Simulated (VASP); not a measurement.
# WC (Fm-3m) in VASP: further runs, part 2 of 2

VASP 6.6.1. The steps go on from the part before.

## (3) Single point, BLYP

Contents of INCAR:

```
PREC = Accurate
ENCUT = 600
EDIFF = 1E-6
ISMEAR = -1
SIGMA = 0.1
LREAL = F
LASPH = T
NELM = 120
ALGO = Normal
ISIF = 2
LWAVE = F
LCHARG = F
GGA = B5
ALDAX = 1.0
AGGAX = 1.0
AGGAC = 1.0
ALDAC = 0.0
NBANDS = 16
GGA_COMPAT = F
```

Contents of KPOINTS:

```
regular mesh
0
Gamma
  11 11 11
```

Contents of POSCAR:

```
WC
1.0
    0.0000000000      2.1926850000      2.1926850000
    2.1926850000      0.0000000000      2.1926850000
    2.1926850000      2.1926850000      0.0000000000
W C
1 1
Direct
    0.0000000000      0.0000000000      0.0000000000
    0.5000000000      0.5000000000      0.5000000000
```

Potentials or basis: VASP PAW PBE potentials, release 64 (W_sv, C).

Started as:

```console
cat potpaw_PBE.64/W_sv/POTCAR potpaw_PBE.64/C/POTCAR > POTCAR
mpirun -np 1 vasp_std > vasp.out
```

OUTCAR:

```text
PREC = Accurate
   ENCUT = 600
   EDIFF = 1E-6
   ISMEAR = -1
   LREAL = F
   LASPH = T
   NELM = 120
   ISIF = 2
   GGA = B5

 ion  position               nearest neighbor table
   1  0.000  0.000  0.000-   2 2.19   2 2.19   2 2.19   2 2.19   2 2.19   2 2.19
   2  0.500  0.500  0.500-   1 2.19   1 2.19   1 2.19   1 2.19   1 2.19   1 2.19

  LATTYP: Found a face centered cubic cell.
 ALAT       =     4.3853700000

  Lattice vectors:

 A1 = (   0.0000000000,   2.1926850000,   2.1926850000)
 A2 = (   2.1926850000,   0.0000000000,   2.1926850000)
 A3 = (   2.1926850000,   2.1926850000,   0.0000000000)

Analysis of symmetry for initial positions (statically):
=====================================================================
 Subroutine PRICEL returns:
 Original cell was already a primitive cell.

 Routine SETGRP: Setting up the symmetry group for a
 face centered cubic supercell.

 Subroutine GETGRP returns: Found 48 space group operations
 (whereof 48 operations were pure point group operations)
 out of a pool of 48 trial point group operations.

The static configuration has the point symmetry O_h .

Analysis of symmetry for dynamics (positions and initial velocities):
=====================================================================
 Subroutine PRICEL returns:
 Original cell was already a primitive cell.

 Routine SETGRP: Setting up the symmetry group for a
 face centered cubic supercell.

 Subroutine GETGRP returns: Found 48 space group operations
 (whereof 48 operations were pure point group operations)
 out of a pool of 48 trial point group operations.

The dynamic configuration has the point symmetry O_h .

 Subroutine INISYM returns: Found 48 space group operations
 (whereof 48 operations are pure point group operations),
 and found     1 'primitive' translations

[... 111 lines left out ...]
   IALGO  =     38    algorithm
   IMIX   =      4    mixing-type and parameters
     AMIX     =   0.40;   BMIX     =  1.00
     AMIX_MAG =   1.60;   BMIX_MAG =  1.00
  volume/ion in A,a.u.               =      10.54        71.14
  Fermi-wavevector in a.u.,A,eV,Ry     =   1.553028  2.934798 32.815857  2.411897
  Thomas-Fermi vector in A             =   2.657318
   LORBIT       =      0    0 simple, 1 ext, 2 COOP (PROOUT), +10 PAW based schemes
   GGA     = B5    functional components
   LHFCALC =     F    Hartree Fock is set to
   AEXX    =    0.0000 exact exchange contribution
   IVDW    =     0    specifies the selected vdW correction
   LEPSILON=     F    determine dielectric tensor
   LRPA    =     F    only Hartree local field effects (RPA)
 non-spin polarized calculation
  energy-cutoff  :      600.00
  volume of cell :       21.08
 maximum number of plane-waves:       725
 NGX is ok and might be reduce to    28

 number of electron      18.0000001 magnetization

 Free energy of the ion-electron system (eV)
  ---------------------------------------------------
  ext. energy  EPLUGINS =         0.00000000
  ---------------------------------------------------
  free energy    TOTEN  =       -19.12956036 eV

  energy without entropy =      -19.08744615  energy(sigma->0) =      -19.10850325

 E-fermi :  12.8851     XC(G=0): -13.0063

 val. band max:       12.8823801277   @ k =  -0.2727   0.4545   0.1818
 cond. band min:      12.8888594476   @ k =   0.2727   0.2727   0.0000
 fundamental gap:      0.0064793198
 Fermi energy:        12.8851302341

 k-point     1 :       0.0000    0.0000    0.0000
  band No.  band energies     occupation
      1     -62.1445      2.00000
      2     -26.4004      2.00000
      3     -26.4004      2.00000
      4     -26.4004      2.00000
      5      -2.7175      2.00000
      6      10.1901      2.00000
[... 433 lines left out ...]
      3     -26.5335      2.00000
      4     -26.4293      2.00000
      5      -0.6206      2.00000
      6       6.1006      2.00000
[... 8 lines left out ...]
     15      26.0209      0.00000
     16      26.7072      0.00000

 [... further k-points ...]

------------------------ aborting loop because EDIFF is reached ----------------------------------------

  FORCE on cell =-STRESS in cart. coord.  units (eV):
  Direction    XX          YY          ZZ          XY          YZ          ZX
  --------------------------------------------------------------------------------------
  -------------------------------------------------------------------------------------
  Total        1.8667678      1.8667678      1.8667678     -0.0000000     -0.0000000      0.0000000
  in kB      141.8541841    141.8541841    141.8541841     -0.0000000     -0.0000000      0.0000000
  external PRESSURE =     141.8541841 kB  Pullay stress =       0.0000000 kB

 VOLUME and BASIS-vectors are now :
 -----------------------------------------------------------------------------
  energy-cutoff  :      600.00
  volume of cell :       21.08
      direct lattice vectors                 reciprocal lattice vectors
     0.000000000  2.192685000  2.192685000    -0.228030930  0.228030930  0.228030930
     2.192685000  0.000000000  2.192685000     0.228030930 -0.228030930  0.228030930
     2.192685000  2.192685000  0.000000000     0.228030930  0.228030930 -0.228030930

 POSITION                                       TOTAL-FORCE (eV/Angst)
 -----------------------------------------------------------------------------------
      0.00000      0.00000      0.00000         0.000000      0.000000      0.000000
      2.19268      2.19268      2.19268        -0.000000     -0.000000     -0.000000
 -----------------------------------------------------------------------------------
    total drift:                               -0.000000      0.000000      0.000000

  FREE ENERGIE OF THE ION-ELECTRON SYSTEM (eV)
  ---------------------------------------------------
  free  energy   TOTEN  =       -19.1295603572 eV

  energy  without entropy=      -19.0874461496  energy(sigma->0) =      -19.10850325
```

stdout:

```text
POSCAR found type information on POSCAR W C
 POSCAR found :  2 types and       2 ions
 scaLAPACK will be used
 -----------------------------------------------------------------------------
|                                                                             |
|                                                                             |
|     You enforced a specific xc type in the INCAR file but a different       |
|     I HOPE YOU KNOW WHAT YOU ARE DOING!                                     |
|                                                                             |
 -----------------------------------------------------------------------------

 LDA part: xc-table for (Slater(with rela. corr.)+VWN5), standard interpolation
 POSCAR, INCAR and KPOINTS ok, starting setup
 FFT: planning ... GRIDC
 FFT: planning ... GRID_SOFT
 FFT: planning ... GRID
 WAVECAR not read
 entering main loop
```

It took 99 s on 1 thread of AMD EPYC 7R43 (Zen 3), shared host; peak memory 0.14 GiB.

Results:

| Quantity | Value |
| --- | --- |
| Free energy | -19.1296 eV |
| Pressure | 14.2 GPa |
| Band gap on the k mesh | zero (bands 9 and 10 overlap by 3.00 eV) |

Caveat: the cell stands under pressure; the PAW data sets were made with another functional, which shifts forces and pressure a little; spin-orbit coupling is left out, which moves the levels of the heavy elements.

## (4) Single point, LDA

Contents of INCAR:

```
PREC = Accurate
ENCUT = 600
EDIFF = 1E-6
ISMEAR = -1
SIGMA = 0.1
LREAL = False
LASPH = True
NELM = 120
ALGO = Normal
ISIF = 2
LWAVE = False
LCHARG = True
LELF = True
LVHAR = True
NBANDS = 16
GGA_COMPAT = False
```

Contents of KPOINTS:

```
Automatic mesh
0
Gamma
  11 11 11
```

POSCAR is that of step 3.

Potentials or basis: VASP PAW LDA potentials, release 64 (W_sv, C).

Started as:

```console
cat potpaw_LDA.64/W_sv/POTCAR potpaw_LDA.64/C/POTCAR > POTCAR
mpirun -np 1 vasp_std > vasp.out
```

OUTCAR:

```text
PREC = Accurate
   ENCUT = 600
   EDIFF = 1E-6
   ISMEAR = -1
   LREAL = False
   LASPH = True
   NELM = 120
   ISIF = 2

 ion  position               nearest neighbor table
   1  0.000  0.000  0.000-   2 2.19   2 2.19   2 2.19   2 2.19   2 2.19   2 2.19
   2  0.500  0.500  0.500-   1 2.19   1 2.19   1 2.19   1 2.19   1 2.19   1 2.19

  LATTYP: Found a face centered cubic cell.
 ALAT       =     4.3853700000

  Lattice vectors:

 A1 = (   0.0000000000,   2.1926850000,   2.1926850000)
[... 642 lines left out ...]
------------------------ aborting loop because EDIFF is reached ----------------------------------------

  FORCE on cell =-STRESS in cart. coord.  units (eV):
  Direction    XX          YY          ZZ          XY          YZ          ZX
  --------------------------------------------------------------------------------------
  -------------------------------------------------------------------------------------
  Total       -1.8030605     -1.8030605     -1.8030605      0.0000000      0.0000000      0.0000000
  in kB     -137.0131141   -137.0131141   -137.0131141      0.0000000      0.0000000      0.0000000
  external PRESSURE =    -137.0131141 kB  Pullay stress =       0.0000000 kB

 VOLUME and BASIS-vectors are now :
 -----------------------------------------------------------------------------
  energy-cutoff  :      600.00
  volume of cell :       21.08
      direct lattice vectors                 reciprocal lattice vectors
     0.000000000  2.192685000  2.192685000    -0.228030930  0.228030930  0.228030930
     2.192685000  0.000000000  2.192685000     0.228030930 -0.228030930  0.228030930
     2.192685000  2.192685000  0.000000000     0.228030930  0.228030930 -0.228030930

 POSITION                                       TOTAL-FORCE (eV/Angst)
 -----------------------------------------------------------------------------------
      0.00000      0.00000      0.00000         0.000000     -0.000000      0.000000
      2.19268      2.19268      2.19268        -0.000000      0.000000     -0.000000
 -----------------------------------------------------------------------------------
    total drift:                               -0.000000      0.000000      0.000000

  FREE ENERGIE OF THE ION-ELECTRON SYSTEM (eV)
  ---------------------------------------------------
  free  energy   TOTEN  =       -23.7846022587 eV

  energy  without entropy=      -23.7431738470  energy(sigma->0) =      -23.76388805
```

stdout:

```text
POSCAR found type information on POSCAR W C
 POSCAR found :  2 types and       2 ions
 scaLAPACK will be used
 LDA part: xc-table for (Slater(with rela. corr.)+CA(PZ))
 , standard interpolation
 POSCAR, INCAR and KPOINTS ok, starting setup
 FFT: planning ... GRIDC
 FFT: planning ... GRID_SOFT
 FFT: planning ... GRID
 WAVECAR not read
 entering main loop
```

Run time: 63 s. Hardware: 1 thread of AMD EPYC 7R43 (Zen 3), shared host; peak memory 0.12 GiB.

Results:

| Quantity | Value |
| --- | --- |
| Free energy | -23.7846 eV |
| Pressure | -13.7 GPa |
| Band gap on the k mesh | zero (bands 9 and 10 overlap by 3.05 eV) |

Caveat: the cell stands under tension; spin-orbit coupling is left out, which moves the levels of the heavy elements.

## (5) Summary

```csv
level,potentials or basis,gap on the mesh (eV),pressure (GPa)
PBEsol,"VASP PAW PBE potentials, release 64 (W_sv, C)",none,-8.9
BLYP,"VASP PAW PBE potentials, release 64 (W_sv, C)",none,14.2
LDA,"VASP PAW LDA potentials, release 64 (W_sv, C)",none,-13.7
```

Alike in all rows: task single point; no spin polarisation; cell as given; k mesh 11 × 11 × 11; cutoff (eV) 600; smearing fermi-dirac 0.1 eV.

Caveats: spin-orbit coupling is left out, which moves the levels of the heavy elements; the cell stands under tension (at least some runs); the PAW data sets were made with another functional, which shifts forces and pressure a little (at least some runs); the cell stands under pressure (at least some runs).

Absolute energies hang on the potentials; compare differences alone.

The gap in the log of VASP goes by the Fermi energy; the results here count the filled bands.